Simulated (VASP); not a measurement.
Write the native input for VASP 6.6.1 that does the following.

| Quantity | Value |
| --- | --- |
| Task | single point |
| Functional | PBE |
| Potentials or basis | VASP PAW PBE potentials, release 64 (Te, Pb_d, Se) |
| Cutoff | 520 eV |
| k mesh | 4 × 2 × 4 |
| Occupations | gaussian, width 0.1 eV |
| Spin | no spin polarisation |
| Dipole correction | no |
| Further INCAR settings | ALGO = Normal; EDIFF = 1e-06; NBANDS = 72 |

The structure of Te2Pb3Se lies in POSCAR:

```
Te2Pb3Se
1.0
   -0.0025923258     -4.6431013833     -0.0030932422
    9.1439411861      0.0043352671      0.0002353420
   -2.2847272874      2.3289736468      9.6505223349
Te Pb Se
4 6 2
Direct
    0.8506071331      0.4158635086      0.6638179993
    0.8501449670      0.9156042020      0.6632188985
    0.1866355130      0.0837185095      0.3364672947
    0.1868546828      0.5840201091      0.3368151967
    0.6551938778      0.3311009942      0.3227351200
    0.6549138910      0.8311147293      0.3222287089
    0.3321544102      0.1700079997      0.6773027875
    0.3322070577      0.6701179184      0.6773845925
   -0.0526747599      0.0000079617     -0.0001283031
   -0.0545250455      0.4997344967      0.0002386935
    0.5290427530      0.2490618820      0.0000279313
    0.5294455201      0.7496476888     -0.0001089197
```

One way to write it, as run:

INCAR

```
SYSTEM = Te2Pb3Se
PREC     = Accurate       ! precision mode
ENCUT    = 520            ! plane-wave cutoff, eV
EDIFF    = 1E-6           ! SCF threshold, eV
ISMEAR   = 0              ! smearing method
SIGMA    = 0.1            ! smearing width, eV
LREAL    = .FALSE.        ! projectors in reciprocal space
LASPH    = .TRUE.         ! aspherical terms in the spheres
NELM     = 60             ! most SCF steps
ALGO     = Normal         ! electronic algorithm
ISIF     = 2              ! what is computed and relaxed
LWAVE    = .FALSE.        ! write WAVECAR
LCHARG   = .FALSE.        ! write CHGCAR
GGA      = PE             ! functional
NBANDS   = 72             ! bands
```

KPOINTS

```
Automatic mesh
0
G
  4 2 4
  0 0 0
```

Potentials or basis: VASP PAW PBE potentials, release 64 (Te, Pb_d, Se).

The run is started by

```console
$ cat potpaw_PBE.64/Te/POTCAR potpaw_PBE.64/Pb_d/POTCAR potpaw_PBE.64/Se/POTCAR > POTCAR
$ mpirun -np 1 vasp_std > vasp.out
```

Results of the run:

| Quantity | Value |
| --- | --- |
| Pressure | -0.1 GPa |
| Largest force | 0.012 eV/Å |
| Band gap on the k mesh | 0.76 eV |

Caveat: spin-orbit coupling is left out, which moves the levels of the heavy elements.

It took 21 min on 1 thread of Intel(R) Xeon(R) Processor (Emerald Rapids), on a shared host, peak memory 0.75 GiB.
